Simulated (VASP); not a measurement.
# V (Im-3m) in VASP: single point with PBE

Aim: the single point of V with PBE.

All numbers are computed with VASP 6.6.1; they aren't measurements. Logs are shortened: lines on timing, memory, paths and dates and some standing lists are left out, and cuts for length are marked.

## Step 1: The cell of the first run

Symmetry: Im-3m, No. 229, cubic system. The conventional cell has a = 2.997 Å, b = 2.997 Å, c = 2.997 Å, α = 90.00°, β = 90.00°, γ = 90.00°. Within 3.4 Å of V (site symmetry m-3m) lie 14 V at 2.60 to 3.00 Å.

## Step 2: Single point, PBE

Input file INCAR:

```
SYSTEM = V
PREC = Accurate
ENCUT = 500
EDIFF = 1E-6
ISMEAR = 0
SIGMA = 0.1
LREAL = .False.
LASPH = .True.
NELM = 120
ALGO = Normal
ISIF = 2
LWAVE = .False.
LCHARG = .False.
GGA = PE
NBANDS = 12
GGA_COMPAT = .False.
```

Input file KPOINTS:

```
regular mesh
0
Gamma
  20 20 20
  0 0 0
```

Input file POSCAR:

```
V
1.0
   -1.4986215446      1.4986215446      1.4986215446
    1.4986215446     -1.4986215446      1.4986215446
    1.4986215446      1.4986215446     -1.4986215446
V
1
Direct
    0.0000000000      0.0000000000      0.0000000000
```

Potentials or basis: VASP PAW PBE potentials, release 64 (V_sv).

The run is started by

```
$ cat potpaw_PBE.64/V_sv/POTCAR > POTCAR
$ mpirun -np 1 vasp_std > vasp.out
```

OUTCAR:

```text
SYSTEM = V
   PREC = Accurate
   ENCUT = 500
   EDIFF = 1E-6
   ISMEAR = 0
   LREAL = .False.
   LASPH = .True.
   NELM = 120
   ISIF = 2
   GGA = PE

 ion  position               nearest neighbor table
   1  0.000  0.000  0.000-

  LATTYP: Found a body centered cubic cell.
 ALAT       =     2.9972430892

  Lattice vectors:

 A1 = (  -1.4986215446,   1.4986215446,   1.4986215446)
 A2 = (   1.4986215446,  -1.4986215446,   1.4986215446)
 A3 = (   1.4986215446,   1.4986215446,  -1.4986215446)

Analysis of symmetry for initial positions (statically):
=====================================================================
 Subroutine PRICEL returns:
 Original cell was already a primitive cell.

 Routine SETGRP: Setting up the symmetry group for a
 body centered cubic supercell.

 Subroutine GETGRP returns: Found 48 space group operations
 (whereof 48 operations were pure point group operations)
 out of a pool of 48 trial point group operations.

The static configuration has the point symmetry O_h .

Analysis of symmetry for dynamics (positions and initial velocities):
=====================================================================
 Subroutine PRICEL returns:
 Original cell was already a primitive cell.

 Routine SETGRP: Setting up the symmetry group for a
 body centered cubic supercell.

 Subroutine GETGRP returns: Found 48 space group operations
 (whereof 48 operations were pure point group operations)
 out of a pool of 48 trial point group operations.

The dynamic configuration has the point symmetry O_h .

 Subroutine INISYM returns: Found 48 space group operations
 (whereof 48 operations are pure point group operations),
 and found     1 'primitive' translations

----------------------------------------------------------------------------------------

                                     Primitive cell

  volume of cell :      13.4628

  direct lattice vectors                    reciprocal lattice vectors
    -1.498621545  1.498621545  1.498621545     0.000000000  0.333639939  0.333639939
     1.498621545 -1.498621545  1.498621545     0.333639939  0.000000000  0.333639939
     1.498621545  1.498621545 -1.498621545     0.333639939  0.333639939  0.000000000

  length of vectors
     2.595688657  2.595688657  2.595688657     0.471838126  0.471838126  0.471838126

  position of ions in fractional coordinates (direct lattice)
     0.000000000  0.000000000  0.000000000

[... 81 lines left out ...]
   ISIF   =      2    stress and relaxation
   ISYM   =      2    0-nonsym 1-usesym 2-fastsym
   POTIM  = 0.5000    time-step for ionic-motion
   TEBEG  =    0.0;   TEEND  =   0.0 temperature during run
   PSTRESS=    0.0 pullay stress
   NELECT =      13.0000    total number of electrons
   NUPDOWN=      -1.0000    fix difference up-down
   EMIN   =  10.00;   EMAX   =-10.00  energy-range for DOS
   EFERMI =   0.00;   METHOD = LEGACY
   ISMEAR =     0;   SIGMA  =   0.10  broadening in eV -4-tet -1-fermi 0-gaus
   EFERMI_NEDOS =   21; number of points for ismear=-14 and -15
   IALGO  =     38    algorithm
   IMIX   =      4    mixing-type and parameters
     AMIX     =   0.40;   BMIX     =  1.00
     AMIX_MAG =   1.60;   BMIX_MAG =  1.00
  volume/ion in A,a.u.               =      13.46        90.85
  Fermi-wavevector in a.u.,A,eV,Ry     =   1.618120  3.057803 35.624289  2.618311
  Thomas-Fermi vector in A             =   2.712434
   LORBIT       =      0    0 simple, 1 ext, 2 COOP (PROOUT), +10 PAW based schemes
   GGA     = PE    functional components
   LHFCALC =     F    Hartree Fock is set to
   AEXX    =    0.0000 exact exchange contribution
   IVDW    =     0    specifies the selected vdW correction
   LEPSILON=     F    determine dielectric tensor
   LRPA    =     F    only Hartree local field effects (RPA)
 non-spin polarized calculation
 Gauss-broadening in eV      SIGMA  =   0.10
  energy-cutoff  :      500.00
  volume of cell :       13.46
 maximum number of plane-waves:       370
   NGX =  9   NGY =  9   NGZ =  9

 number of electron      12.9999990 magnetization

 Free energy of the ion-electron system (eV)
  ---------------------------------------------------
  ext. energy  EPLUGINS =         0.00000000
  ---------------------------------------------------
  free energy    TOTEN  =        -8.99664373 eV

  energy without entropy =       -8.98787046  energy(sigma->0) =       -8.99225710

 E-fermi :   9.7096     XC(G=0): -12.9078

 val. band max:        9.7083368399   @ k =  -0.3000   0.3000   0.1500
 cond. band min:       9.7122077967   @ k =   0.1000   0.0500   0.0500
 fundamental gap:      0.0038709568
 Fermi energy:         9.7096410389

 k-point     1 :       0.0000    0.0000    0.0000
  band No.  band energies     occupation
      1     -54.0091      2.00000
      2     -27.3090      2.00000
      3     -27.3090      2.00000
      4     -27.3090      2.00000
      5       3.1258      2.00000
      6      10.1230      0.00000
      7      10.1230      0.00000
      8      10.1230      0.00000
      9      12.1335      0.00000
     10      12.1335      0.00000
     11      30.2049      0.00000
     12      30.2049      0.00000
[... 331 lines left out ...]
 k-point    24 :       0.2500    0.1000    0.0000
  band No.  band energies     occupation
      1     -53.8723      2.00000
      2     -27.9161      2.00000
      3     -27.5042      2.00000
      4     -27.3438      2.00000
      5       6.1356      2.00000
      6       9.0604      2.00000
      7       9.4358      1.99989
      8      11.7575      0.00000
      9      12.4198      0.00000
     10      12.6806      0.00000
     11      24.3230      0.00000
     12      26.8102      0.00000

 [... further k-points ...]

------------------------ aborting loop because EDIFF is reached ----------------------------------------

  FORCE on cell =-STRESS in cart. coord.  units (eV):
  Direction    XX          YY          ZZ          XY          YZ          ZX
  --------------------------------------------------------------------------------------
  -------------------------------------------------------------------------------------
  Total        0.0061847      0.0061847      0.0061847      0.0000000      0.0000000      0.0000000
  in kB        0.7360315      0.7360315      0.7360315      0.0000000      0.0000000      0.0000000
  external PRESSURE =       0.7360315 kB  Pullay stress =       0.0000000 kB

 VOLUME and BASIS-vectors are now :
 -----------------------------------------------------------------------------
  energy-cutoff  :      500.00
  volume of cell :       13.46
      direct lattice vectors                 reciprocal lattice vectors
    -1.498621545  1.498621545  1.498621545     0.000000000  0.333639939  0.333639939
     1.498621545 -1.498621545  1.498621545     0.333639939  0.000000000  0.333639939
     1.498621545  1.498621545 -1.498621545     0.333639939  0.333639939  0.000000000

 POSITION                                       TOTAL-FORCE (eV/Angst)
 -----------------------------------------------------------------------------------
      0.00000      0.00000      0.00000        -0.000000      0.000000      0.000000
 -----------------------------------------------------------------------------------
    total drift:                                0.000000     -0.000000      0.000000

  FREE ENERGIE OF THE ION-ELECTRON SYSTEM (eV)
  ---------------------------------------------------
  free  energy   TOTEN  =        -8.9966437321 eV

  energy  without entropy=       -8.9878704642  energy(sigma->0) =       -8.99225710
```

OSZICAR:

```text
N       E                     dE             d eps       ncg     rms          rms(c)
DAV:   1     0.889006048122E+02    0.88901E+02   -0.68926E+03  6164   0.115E+03
DAV:   2    -0.910652017018E+01   -0.98007E+02   -0.95134E+02  6308   0.326E+02
DAV:   3    -0.103829647119E+02   -0.12764E+01   -0.12740E+01  6732   0.433E+01
DAV:   4    -0.103892962473E+02   -0.63315E-02   -0.63315E-02  6684   0.326E+00
DAV:   5    -0.103893709657E+02   -0.74718E-04   -0.74719E-04  6676   0.334E-01    0.183E+01
DAV:   6    -0.902166864826E+01    0.13677E+01   -0.31527E+00  6396   0.295E+01    0.160E+00
DAV:   7    -0.900486527182E+01    0.16803E-01   -0.28110E-02  6428   0.210E+00    0.101E+00
DAV:   8    -0.899659059450E+01    0.82747E-02   -0.44504E-03  6612   0.100E+00    0.687E-02
DAV:   9    -0.899664079653E+01   -0.50202E-04   -0.17948E-04  6224   0.197E-01    0.335E-02
DAV:  10    -0.899664297149E+01   -0.21750E-05   -0.10105E-05  6596   0.471E-02    0.549E-03
DAV:  11    -0.899664373214E+01   -0.76064E-06   -0.79151E-07  3760   0.152E-02
   1 F= -.89966437E+01 E0= -.89922571E+01  d E =-.877327E-02
```

stdout:

```text
POSCAR found type information on POSCAR V
 POSCAR found :  1 types and       1 ions
 scaLAPACK will be used
 LDA part: xc-table for (Slater+PW92), standard interpolation
 POSCAR, INCAR and KPOINTS ok, starting setup
 FFT: planning ... GRIDC
 FFT: planning ... GRID_SOFT
 FFT: planning ... GRID
 WAVECAR not read
 entering main loop
```

Wall time 18 s (1 thread of Intel Xeon 8481C, shared host); peak memory 0.16 GiB.

What came out:

```yaml
Free_energy: -8.9966 eV
Pressure: 0.1 GPa
Band_gap_on_the_k_mesh: zero (an odd number of electrons rules out a gap without spin polarisation)
```
